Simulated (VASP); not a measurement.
# Re (Fm-3m) in VASP: single point with PBEsol

Aim: the single point of Re with PBEsol.

All numbers are computed with VASP 6.6.1; they aren't measurements. Logs are shortened: lines on timing, memory, paths and dates and some standing lists are left out, and cuts for length are marked.

**1. The cell of the first run**

The structure is cubic, space group Fm-3m (No. 225). Conventional cell: a = 3.881 Å, b = 3.881 Å, c = 3.881 Å, α = 90.00°, β = 90.00°, γ = 90.00°. Re (site symmetry m-3m) has 12 Re at 2.74 Å within 3.6 Å.

This isn't the form of Re at room conditions, which is hcp.

**2. Single point, PBEsol**

The input, INCAR:

```
SYSTEM = Re
PREC     = Accurate       ! precision mode
ENCUT    = 600            ! plane-wave cutoff, eV
EDIFF    = 1E-6           ! SCF threshold, eV
ISMEAR   = -1             ! smearing method
SIGMA    = 0.1            ! smearing width, eV
LREAL    = .FALSE.        ! projectors in reciprocal space
LASPH    = .TRUE.         ! aspherical terms in the spheres
NELM     = 120            ! most SCF steps
ALGO     = Normal         ! electronic algorithm
ISIF     = 2              ! what is computed and relaxed
LWAVE    = .FALSE.        ! write WAVECAR
LCHARG   = .TRUE.         ! write CHGCAR
GGA      = PS             ! functional
LELF     = .TRUE.         ! ELF
LVHAR    = .TRUE.       
NBANDS   = 10             ! bands
GGA_COMPAT= .FALSE.
```

The input, KPOINTS:

```
regular mesh
0
G
  18 18 18
  0 0 0
```

The input, POSCAR:

```
Re
1.0
    0.0000000000      1.9405031901      1.9405031901
    1.9405031901      0.0000000000      1.9405031901
    1.9405031901      1.9405031901      0.0000000000
Re
1
Direct
    0.0000000000      0.0000000000      0.0000000000
```

Potentials or basis: VASP PAW PBE potentials, release 64 (Re).

On the command line:

```bash
cat potpaw_PBE.64/Re/POTCAR > POTCAR
mpirun -np 1 vasp_std > vasp.out
```

OUTCAR:

```text
SYSTEM = Re
   PREC = Accurate
   ENCUT = 600
   EDIFF = 1E-6
   ISMEAR = -1
   LREAL = .FALSE.
   LASPH = .TRUE.
   NELM = 120
   ISIF = 2
   GGA = PS

 ion  position               nearest neighbor table
   1  0.000  0.000  0.000-

  LATTYP: Found a face centered cubic cell.
 ALAT       =     3.8810063802

  Lattice vectors:

 A1 = (   0.0000000000,   1.9405031901,   1.9405031901)
 A2 = (   1.9405031901,   0.0000000000,   1.9405031901)
 A3 = (   1.9405031901,   1.9405031901,   0.0000000000)

Analysis of symmetry for initial positions (statically):
=====================================================================
 Subroutine PRICEL returns:
 Original cell was already a primitive cell.

 Routine SETGRP: Setting up the symmetry group for a
 face centered cubic supercell.

 Subroutine GETGRP returns: Found 48 space group operations
 (whereof 48 operations were pure point group operations)
 out of a pool of 48 trial point group operations.

The static configuration has the point symmetry O_h .

Analysis of symmetry for dynamics (positions and initial velocities):
=====================================================================
 Subroutine PRICEL returns:
 Original cell was already a primitive cell.

 Routine SETGRP: Setting up the symmetry group for a
 face centered cubic supercell.

 Subroutine GETGRP returns: Found 48 space group operations
 (whereof 48 operations were pure point group operations)
 out of a pool of 48 trial point group operations.

The dynamic configuration has the point symmetry O_h .

 Subroutine INISYM returns: Found 48 space group operations
 (whereof 48 operations are pure point group operations),
 and found     1 'primitive' translations

----------------------------------------------------------------------------------------

                                     Primitive cell

  volume of cell :      14.6141

  direct lattice vectors                    reciprocal lattice vectors
     0.000000000  1.940503190  1.940503190    -0.257665127  0.257665127  0.257665127
     1.940503190  0.000000000  1.940503190     0.257665127 -0.257665127  0.257665127
     1.940503190  1.940503190  0.000000000     0.257665127  0.257665127 -0.257665127

  length of vectors
     2.744285929  2.744285929  2.744285929     0.446289090  0.446289090  0.446289090

  position of ions in fractional coordinates (direct lattice)
     0.000000000  0.000000000  0.000000000

  ion indices of the primitive-cell ions
   primitive index   ion index
                 1           1

[... 72 lines left out ...]
   LREAL  =      F    real-space projection
   EDIFFG = 0.1E-04   stopping-criterion for IOM
   NSW    =      0    number of steps for IOM
   IBRION =     -1    ionic relax: 0-MD 1-quasi-New 2-CG
   NFREE  =      0    steps in history (QN), initial steepest desc. (CG)
   ISIF   =      2    stress and relaxation
   ISYM   =      2    0-nonsym 1-usesym 2-fastsym
   POTIM  = 0.5000    time-step for ionic-motion
   TEBEG  =    0.0;   TEEND  =   0.0 temperature during run
   PSTRESS=    0.0 pullay stress
   NELECT =       7.0000    total number of electrons
   NUPDOWN=      -1.0000    fix difference up-down
   EMIN   =  10.00;   EMAX   =-10.00  energy-range for DOS
   EFERMI =   0.00;   METHOD = LEGACY
   ISMEAR =    -1;   SIGMA  =   0.10  broadening in eV -4-tet -1-fermi 0-gaus
   EFERMI_NEDOS =   21; number of points for ismear=-14 and -15
   IALGO  =     38    algorithm
   IMIX   =      4    mixing-type and parameters
     AMIX     =   0.40;   BMIX     =  1.00
     AMIX_MAG =   1.60;   BMIX_MAG =  1.00
  volume/ion in A,a.u.               =      14.61        98.62
  Fermi-wavevector in a.u.,A,eV,Ry     =   1.280904  2.420557 22.323274  1.640714
  Thomas-Fermi vector in A             =   2.413305
   LORBIT       =      0    0 simple, 1 ext, 2 COOP (PROOUT), +10 PAW based schemes
   GGA     = PS    functional components
   LHFCALC =     F    Hartree Fock is set to
   AEXX    =    0.0000 exact exchange contribution
   IVDW    =     0    specifies the selected vdW correction
   LEPSILON=     F    determine dielectric tensor
   LRPA    =     F    only Hartree local field effects (RPA)
 non-spin polarized calculation
  energy-cutoff  :      600.00
  volume of cell :       14.61
 maximum number of plane-waves:       531
 NGX is ok and might be reduce to    24

 number of electron       7.0000000 magnetization

 Free energy of the ion-electron system (eV)
  ---------------------------------------------------
  ext. energy  EPLUGINS =         0.00000000
  ---------------------------------------------------
  free energy    TOTEN  =       -13.31558458 eV

  energy without entropy =      -13.28611920  energy(sigma->0) =      -13.30085189

 E-fermi :   8.0670     XC(G=0): -13.8574

 val. band max:        8.0543079571   @ k =  -0.3889   0.4444   0.0556
 cond. band min:       8.0964404001   @ k =  -0.3333   0.2778   0.0000
 fundamental gap:      0.0421324431
 Fermi energy:         8.0669964802

 k-point     1 :       0.0000    0.0000    0.0000
  band No.  band energies     occupation
      1      -2.1406      2.00000
      2       6.1338      2.00000
      3       6.1338      2.00000
      4       6.1338      2.00000
      5       9.3564      0.00001
      6       9.3564      0.00001
      7      22.0309      0.00000
      8      27.7012      0.00000
      9      27.7012      0.00000
     10      27.7012      0.00000
[... 287 lines left out ...]
 k-point    24 :      -0.2222    0.0556    0.0000
  band No.  band energies     occupation
      1       0.1880      2.00000
      2       5.1644      2.00000
      3       6.5975      2.00000
      4       6.7335      2.00000
      5       8.9157      0.00041
      6       9.9838      0.00000
      7      22.4304      0.00000
      8      25.9704      0.00000
      9      30.6951      0.00000
     10      32.0059      0.00000

 [... further k-points ...]
[... 5 lines left out ...]
  --------------------------------------------------------------------------------------
  -------------------------------------------------------------------------------------
  Total        0.0043068      0.0043068      0.0043068      0.0000000      0.0000000      0.0000000
  in kB        0.4721617      0.4721617      0.4721617      0.0000000      0.0000000      0.0000000
  external PRESSURE =       0.4721617 kB  Pullay stress =       0.0000000 kB

 VOLUME and BASIS-vectors are now :
 -----------------------------------------------------------------------------
  energy-cutoff  :      600.00
  volume of cell :       14.61
      direct lattice vectors                 reciprocal lattice vectors
     0.000000000  1.940503190  1.940503190    -0.257665127  0.257665127  0.257665127
     1.940503190  0.000000000  1.940503190     0.257665127 -0.257665127  0.257665127
     1.940503190  1.940503190  0.000000000     0.257665127  0.257665127 -0.257665127

 POSITION                                       TOTAL-FORCE (eV/Angst)
 -----------------------------------------------------------------------------------
      0.00000      0.00000      0.00000        -0.000000     -0.000000     -0.000000
 -----------------------------------------------------------------------------------
    total drift:                                0.000000     -0.000000     -0.000000

  FREE ENERGIE OF THE ION-ELECTRON SYSTEM (eV)
  ---------------------------------------------------
  free  energy   TOTEN  =       -13.3155845838 eV

  energy  without entropy=      -13.2861192033  energy(sigma->0) =      -13.30085189
```

OSZICAR:

```text
N       E                     dE             d eps       ncg     rms          rms(c)
DAV:   1     0.714573501385E+01    0.71457E+01   -0.36570E+03  5906   0.858E+02
DAV:   2    -0.133882955297E+02   -0.20534E+02   -0.18618E+02  5878   0.172E+02
DAV:   3    -0.140646891148E+02   -0.67639E+00   -0.63719E+00  6244   0.646E+01
DAV:   4    -0.140705397453E+02   -0.58506E-02   -0.58414E-02  6478   0.324E+00
DAV:   5    -0.140705533010E+02   -0.13556E-04   -0.13554E-04  5882   0.599E-02    0.317E+01
DAV:   6    -0.135161164477E+02    0.55444E+00   -0.45125E-01  6180   0.177E+01    0.132E+01
DAV:   7    -0.133221032680E+02    0.19401E+00   -0.35353E-01  6220   0.149E+01    0.665E-01
DAV:   8    -0.133160837741E+02    0.60195E-02   -0.29019E-03  5896   0.417E-01    0.110E-01
DAV:   9    -0.133155802082E+02    0.50357E-03   -0.33573E-04  5632   0.148E-01    0.282E-02
DAV:  10    -0.133155844756E+02   -0.42674E-05   -0.19748E-05  5136   0.504E-02    0.267E-03
DAV:  11    -0.133155845838E+02   -0.10811E-06   -0.25906E-07  3534   0.866E-03
   1 F= -.13315585E+02 E0= -.13300852E+02  d E =-.294654E-01
```

stdout:

```text
POSCAR found type information on POSCAR Re
 POSCAR found :  1 types and       1 ions
 scaLAPACK will be used
 -----------------------------------------------------------------------------
|                                                                             |
|                                                                             |
|     You enforced a specific xc type in the INCAR file but a different       |
|     I HOPE YOU KNOW WHAT YOU ARE DOING!                                     |
|                                                                             |
 -----------------------------------------------------------------------------

 LDA part: xc-table for (Slater+PW92), standard interpolation
 POSCAR, INCAR and KPOINTS ok, starting setup
 FFT: planning ... GRIDC
 FFT: planning ... GRID_SOFT
 FFT: planning ... GRID
 WAVECAR not read
 entering main loop
```

Run time: 23 s. Hardware: 1 thread of Intel Xeon 8481C, shared host; peak memory 0.17 GiB.

Results:

- Free energy: -13.3156 eV
- Pressure: 0.0 GPa
- Band gap on the k mesh: zero (an odd number of electrons rules out a gap without spin polarisation)

Levels at points of the mesh, in eV from the Fermi level:
| k point | band 1 | band 2 | band 3 | band 4 | band 5 | band 6 | band 7 | band 8 |
| --- | --- | --- | --- | --- | --- | --- | --- | --- |
| (0.00, 0.00, 0.00) | -10.21 | -1.93 | -1.93 | -1.93 | 1.29 | 1.29 | 13.96 | 19.63 |
| (0.50, 0.00, 0.00) | -6.94 | -2.15 | -2.15 | 0.23 | 3.88 | 3.88 | 10.07 | 13.45 |
| (0.50, 0.50, 0.00) | -6.91 | -6.02 | 2.84 | 3.83 | 4.65 | 4.65 | 12.34 | 12.34 |

Caveat: the PAW data sets were made with another functional, which shifts forces and pressure a little; spin-orbit coupling is left out, which moves the levels of the heavy elements.

The gap in the log of VASP goes by the Fermi energy; the results here count the filled bands.